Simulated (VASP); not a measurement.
# ZrHSe2 in VASP: single point with PBE+D3(BJ)

Aim: the single point of ZrHSe2 with PBE+D3(BJ).

Program: VASP 6.6.1. These are calculated values, not measurements. Logs are shortened: lines on timing, memory, paths and dates and some standing lists are left out, and cuts for length are marked.

**1. The cell of the first run**

The cell holds a slab with vacuum, 4 atoms: a = 3.755 Å, b = 3.755 Å, c = 20.188 Å, α = 90.00°, β = 90.00°, γ = 120.00°.

**2. Single point, PBE+D3(BJ), collinear spin**

The input, INCAR:

```
PREC     = Accurate       # precision mode
ENCUT    = 400            # plane-wave cutoff, eV
EDIFF    = 1E-6           # SCF threshold, eV
ISMEAR   = 0              # smearing method
SIGMA    = 0.05           # smearing width, eV
LREAL    = False          # projectors in reciprocal space
LASPH    = True           # aspherical terms in the spheres
NELM     = 200            # most SCF steps
ALGO     = Normal         # electronic algorithm
ISIF     = 2              # what is computed and relaxed
LWAVE    = False          # write WAVECAR
LCHARG   = True           # write CHGCAR
ISPIN    = 2              # spin polarisation
MAGMOM   = 0 0 0 1        # initial moments
LORBIT   = 11             # projections on sites
LMAXMIX  = 4              # l up to which the mixer works
LDIPOL   = True         
IDIPOL   = 3            
DIPOL    = 0.5 0.5 0.299
GGA      = PE             # functional
IVDW     = 12             # dispersion correction
LELF     = True           # ELF
LVHAR    = True         
LVACPOTAV= True         
NBANDS   = 24             # bands
GGA_COMPAT= False        
NELMDL   = -8
```

The input, KPOINTS:

```
Automatic mesh
0
Gamma
  9 9 1
```

The input, POSCAR:

```
ZrHSe2
1.0
    3.7546299705      0.0000000000      0.0000000000
   -1.8773149852      3.2516049362      0.0000000000
    0.0000000000      0.0000000000     20.1876081340
Se Zr H
2 1 1
Direct
    0.6666666667      0.3333333333      0.1981413535
    0.3333333333      0.6666666667      0.3560406011
    0.0000000000      0.0000000000      0.2770909773
    0.8333333333      0.6666666667      0.3659476687
```

Potentials or basis: VASP PAW PBE potentials, release 64 (Se, Zr_sv, H).

Run with:

```bash
$ cat potpaw_PBE.64/Se/POTCAR potpaw_PBE.64/Zr_sv/POTCAR potpaw_PBE.64/H/POTCAR > POTCAR
$ mpirun -np 1 vasp_std > vasp.out
```

OUTCAR:

```text
PREC = Accurate
   ENCUT = 400
   EDIFF = 1E-6
   ISMEAR = 0
   LREAL = False
   LASPH = True
   NELM = 200
   ISIF = 2
   ISPIN = 2
   LORBIT = 11
   GGA = PE
   IVDW = 12
   NELMDL = -8
 IVDW          = 12

 ion  position               nearest neighbor table
   1  0.667  0.333  0.198-   3 2.69   3 2.69   3 2.69
   2  0.333  0.667  0.356-   3 2.69   3 2.69   3 2.69
   3  0.000  0.000  0.277-   4 2.10   2 2.69   1 2.69   2 2.69   1 2.69   1 2.69   2 2.69
   4  0.833  0.667  0.366-   3 2.10

  LATTYP: Found a hexagonal cell.
 ALAT       =     3.7546299705
 C/A-ratio  =     5.3767237498

  Lattice vectors:

 A1 = (   3.7546299705,   0.0000000000,   0.0000000000)
 A2 = (  -1.8773149852,   3.2516049362,   0.0000000000)
 A3 = (   0.0000000000,   0.0000000000,  20.1876081340)

Analysis of symmetry for initial positions (statically):
=====================================================================
 Subroutine PRICEL returns:
 Original cell was already a primitive cell.

 Routine SETGRP: Setting up the symmetry group for a
 hexagonal supercell.

 Subroutine GETGRP returns: Found  2 space group operations
 (whereof  2 operations were pure point group operations)
 out of a pool of 24 trial point group operations.

The static configuration has the point symmetry C_1h.

Analysis of symmetry for dynamics (positions and initial velocities):
=====================================================================
 Subroutine PRICEL returns:
 Original cell was already a primitive cell.

 Routine SETGRP: Setting up the symmetry group for a
 hexagonal supercell.

 Subroutine GETGRP returns: Found  2 space group operations
 (whereof  2 operations were pure point group operations)
 out of a pool of 24 trial point group operations.

The dynamic configuration has the point symmetry C_1h.

Analysis of structural, dynamic, and magnetic symmetry:
=====================================================================
 Subroutine PRICEL returns:
 Original cell was already a primitive cell.

 Routine SETGRP: Setting up the symmetry group for a
 hexagonal supercell.

 Subroutine GETGRP returns: Found  2 space group operations
 (whereof  2 operations were pure point group operations)
 out of a pool of 24 trial point group operations.

The overall configuration has the point symmetry C_1h.

 Subroutine INISYM returns: Found  2 space group operations
 (whereof  2 operations are pure point group operations),
 and found     1 'primitive' translations

----------------------------------------------------------------------------------------

                                     Primitive cell

  volume of cell :     246.4619

  direct lattice vectors                    reciprocal lattice vectors
     3.754629970  0.000000000  0.000000000     0.266337830  0.153770218  0.000000000
    -1.877314985  3.251604936  0.000000000     0.000000000  0.307540436  0.000000000
     0.000000000  0.000000000 20.187608134     0.000000000  0.000000000  0.049535338

  length of vectors
     3.754629970  3.754629970 20.187608134     0.307540436  0.307540436  0.049535338

  position of ions in fractional coordinates (direct lattice)
     0.666666667  0.333333333  0.198141353
     0.333333333  0.666666667  0.356040601
     0.000000000  0.000000000  0.277090977
     0.833333333  0.666666667  0.365947669

  ion indices of the primitive-cell ions
   primitive index   ion index
                 1           1
                 2           2
                 3           3
                 4           4

----------------------------------------------------------------------------------------

 KPOINTS: Automatic mesh

Automatic generation of k-mesh.
 Grid dimensions read from file:
 generate k-points for:    9    9    1

 Generating k-lattice:

  Cartesian coordinates                     Fractional coordinates (reciprocal lattice)
     0.029593092  0.017085580  0.000000000     0.111111111  0.000000000  0.000000000
     0.000000000  0.034171160  0.000000000     0.000000000  0.111111111  0.000000000
     0.000000000  0.000000000  0.049535338     0.000000000  0.000000000  1.000000000

  Length of vectors
     0.034171160  0.034171160  0.049535338

  Shift w.r.t. Gamma in fractional coordinates (k-lattice)
     0.000000000  0.000000000  0.000000000

 Subroutine IBZKPT returns following result:
 ===========================================

 Found     25 irreducible k-points:

 Following reciprocal coordinates:
            Coordinates               Weight
  0.000000  0.000000  0.000000      1.000000
  0.111111  0.000000  0.000000      4.000000
  0.000000  0.111111  0.000000      2.000000
  0.222222 -0.000000  0.000000      4.000000
  0.000000  0.222222  0.000000      2.000000
  0.333333 -0.000000  0.000000      4.000000
[... 16 lines left out ...]
 -0.222222 -0.444444  0.000000      4.000000
  0.444444  0.333333  0.000000      4.000000
   k-points           NKPTS =     25   k-points in BZ     NKDIM =     25   number of bands    NBANDS=     24
   number of dos      NEDOS =    301   number of ions     NIONS =      4
   total plane-waves  NPLWV =  80640
   dimension x,y,z NGX =    24 NGY =   24 NGZ =  140
   dimension x,y,z NGXF=    48 NGYF=   48 NGZF=  280
   ions per type =               2   1   1
   NGX,Y,Z   is equivalent  to a cutoff of  10.63, 10.63, 11.53 a.u.
   NGXF,Y,Z  is equivalent  to a cutoff of  21.25, 21.25, 23.06 a.u.
 SYSTEM =  unknown system
   PREC   = accura    normal or accurate (medium, high low for compatibility)
   ISTART =      0    job   : 0-new  1-cont  2-samecut
   ICHARG =      2    charge: 1-file 2-atom 10-const
   ISPIN  =      2    spin polarized calculation?
   LNONCOLLINEAR =      F non collinear calculations
   LSORBIT =      F    spin-orbit coupling
   LASPH  =      T    aspherical Exc in radial PAW
   ENCUT  =  400.0 eV  29.40 Ry    5.42 a.u.   6.12  6.12 32.92*2*pi/ulx,y,z
   NELM   =    200;   NELMIN=  2; NELMDL= -8     # of ELM steps
   EDIFF  = 0.1E-05   stopping-criterion for ELM
   LREAL  =      F    real-space projection
   EDIFFG = 0.1E-04   stopping-criterion for IOM
   NSW    =      0    number of steps for IOM
   IBRION =     -1    ionic relax: 0-MD 1-quasi-New 2-CG
   NFREE  =      0    steps in history (QN), initial steepest desc. (CG)
   ISIF   =      2    stress and relaxation
   ISYM   =      2    0-nonsym 1-usesym 2-fastsym
   POTIM  = 0.5000    time-step for ionic-motion
   TEBEG  =    0.0;   TEEND  =   0.0 temperature during run
   PSTRESS=    0.0 pullay stress
   NELECT =      25.0000    total number of electrons
   NUPDOWN=      -1.0000    fix difference up-down
   EMIN   =  10.00;   EMAX   =-10.00  energy-range for DOS
   EFERMI =   0.00;   METHOD = LEGACY
   ISMEAR =     0;   SIGMA  =   0.05  broadening in eV -4-tet -1-fermi 0-gaus
   EFERMI_NEDOS =   21; number of points for ismear=-14 and -15
   IALGO  =     38    algorithm
   IMIX   =      4    mixing-type and parameters
     AMIX     =   0.40;   BMIX     =  1.00
     AMIX_MAG =   1.60;   BMIX_MAG =  1.00
  volume/ion in A,a.u.               =      61.62       415.80
  Fermi-wavevector in a.u.,A,eV,Ry     =   0.763493  1.442792  7.931124  0.582921
  Thomas-Fermi vector in A             =   1.863187
   LORBIT       =     11    0 simple, 1 ext, 2 COOP (PROOUT), +10 PAW based schemes
   GGA     = PE    functional components
   LHFCALC =     F    Hartree Fock is set to
   AEXX    =    0.0000 exact exchange contribution
   IVDW    =    12    specifies the selected vdW correction
   LEPSILON=     F    determine dielectric tensor
   LRPA    =     F    only Hartree local field effects (RPA)
 spin polarized calculation
 Gauss-broadening in eV      SIGMA  =   0.05
  energy-cutoff  :      400.00
  volume of cell :      246.46
 maximum number of plane-waves:      4524
   NGX = 13   NGY = 13   NGZ = 65

 dipolmoment           0.000000      0.000000      0.000012 electrons x Angstroem

 number of electron      24.9999999 magnetization       0.0000432

 number of electron      24.9999999 magnetization      -0.0000251

 dipolmoment           0.000000      0.000000     -0.047778 electrons x Angstroem

 Free energy of the ion-electron system (eV)
  ---------------------------------------------------
  ext. energy  EPLUGINS =         0.00000000
  ---------------------------------------------------
  free energy    TOTEN  =       -21.75772576 eV

  energy without entropy =      -21.75495530  energy(sigma->0) =      -21.75634053

 E-fermi :  -1.4683     XC(G=0):  -3.5168

 val. band max:       -1.5200799637   @ k =   0.4444   0.1111   0.0000
 cond. band min:      -1.4466924177   @ k =   0.3333   0.1111   0.0000
 fundamental gap:      0.0733875460
 Fermi energy:        -1.4683291694

 spin component 1

 k-point     1 :       0.0000    0.0000    0.0000
  band No.  band energies     occupation
      1     -51.3437      1.00000
      2     -29.4299      1.00000
      3     -29.3340      1.00000
      4     -29.3202      1.00000
      5     -16.1905      1.00000
      6     -14.5011      1.00000
[... 637 lines left out ...]
     23       6.3021      0.00000
     24       6.6373      0.00000

 [... further k-points ...]

 spin component 2

 k-point     1 :       0.0000    0.0000    0.0000
  band No.  band energies     occupation
      1     -51.3437      1.00000
      2     -29.4300      1.00000
      3     -29.3340      1.00000
      4     -29.3202      1.00000
      5     -16.1905      1.00000
      6     -14.5011      1.00000
[... 637 lines left out ...]
     23       6.3015      0.00000
     24       6.6327      0.00000

 [... further k-points ...]

------------------------ aborting loop because EDIFF is reached ----------------------------------------

 Edisp (eV)   -0.91710

 E8    (eV) :    -0.4249

  FORCE on cell =-STRESS in cart. coord.  units (eV):
  Direction    XX          YY          ZZ          XY          YZ          ZX
  --------------------------------------------------------------------------------------
  -------------------------------------------------------------------------------------
  Total       1.71736     0.49858     1.21679     0.00000     0.19968     0.00000
  in kB      11.16407     3.24112     7.91002     0.00000     1.29805     0.00000
  external pressure =        7.44 kB  Pullay stress =        0.00 kB

 VOLUME and BASIS-vectors are now :
 -----------------------------------------------------------------------------
  energy-cutoff  :      400.00
  volume of cell :      246.46
      direct lattice vectors                 reciprocal lattice vectors
     3.754629970  0.000000000  0.000000000     0.266337830  0.153770218  0.000000000
    -1.877314985  3.251604936  0.000000000     0.000000000  0.307540436  0.000000000
     0.000000000  0.000000000 20.187608134     0.000000000  0.000000000  0.049535338

 POSITION                                       TOTAL-FORCE (eV/Angst)
 -----------------------------------------------------------------------------------
      1.87731      1.08387      4.00000        -0.000000     -0.008377      0.018397
     -0.00000      2.16774      7.18761        -0.000000     -0.371681      1.633839
      0.00000      0.00000      5.59380        -0.000000     -0.053533     -0.952253
      1.87731      2.16774      7.38761         0.000000      0.433591     -0.699983
 -----------------------------------------------------------------------------------
    total drift:                               -0.000000      0.000005     -0.000038

  FREE ENERGIE OF THE ION-ELECTRON SYSTEM (eV)
  ---------------------------------------------------
  free  energy   TOTEN  =       -22.6748282893 eV

  energy  without entropy=      -22.6720578344  energy(sigma->0) =      -22.67344306

 vacuum level on the upper side and lower side of the slab         2.772         3.480

 total charge

# of ion       s       p       d       tot
------------------------------------------
    1        1.464   2.392   0.029   3.885
    2        1.474   2.373   0.063   3.910
    3        2.167   6.003   1.563   9.732
    4        0.477   0.020   0.000   0.497
--------------------------------------------------
tot          5.582  10.788   1.655  18.025

 magnetization (x)

# of ion       s       p       d       tot
------------------------------------------
    1       -0.000  -0.000  -0.000  -0.000
    2       -0.000  -0.000  -0.000  -0.000
    3        0.000  -0.000  -0.000  -0.000
    4       -0.000  -0.000   0.000  -0.000
--------------------------------------------------
tot          0.000  -0.000  -0.000  -0.000
```

It took 11 min on 1 thread of Oxide Virtual Turin-like, shared host; peak memory 0.41 GiB.

Results:

```
Free energy                                           : -22.6748 eV
Largest force                                         : 1.676 eV/Å
Net moment                                            : 0.00 μB per cell
Valence electrons inside the program's atomic spheres : Se 3.88, 3.91; Zr 9.73; H 0.50
Dispersion energy per atom                            : -0.229 eV
```

Forces on the atoms (eV/Å):
```
Se   0.000 -0.008  0.018
Se   0.000 -0.372  1.634
Zr   0.000 -0.054 -0.952
H    0.000  0.434 -0.700
```

Levels at points of the mesh, in eV from the Fermi level:
Spin up:
```tsv
k point	band 9	band 10	band 11	band 12	band 13	band 14	band 15	band 16	band 17	band 18
(0.00, 0.00, 0.00)	-3.39	-2.67	-1.82	-1.25	-0.93	0.43	0.72	1.71	3.51	3.55
```
Spin down:
| k point | band 9 | band 10 | band 11 | band 12 | band 13 | band 14 | band 15 | band 16 | band 17 | band 18 |
| --- | --- | --- | --- | --- | --- | --- | --- | --- | --- | --- |
| (0.00, 0.00, 0.00) | -3.39 | -2.67 | -1.82 | -1.25 | -0.93 | 0.43 | 0.72 | 1.71 | 3.51 | 3.55 |
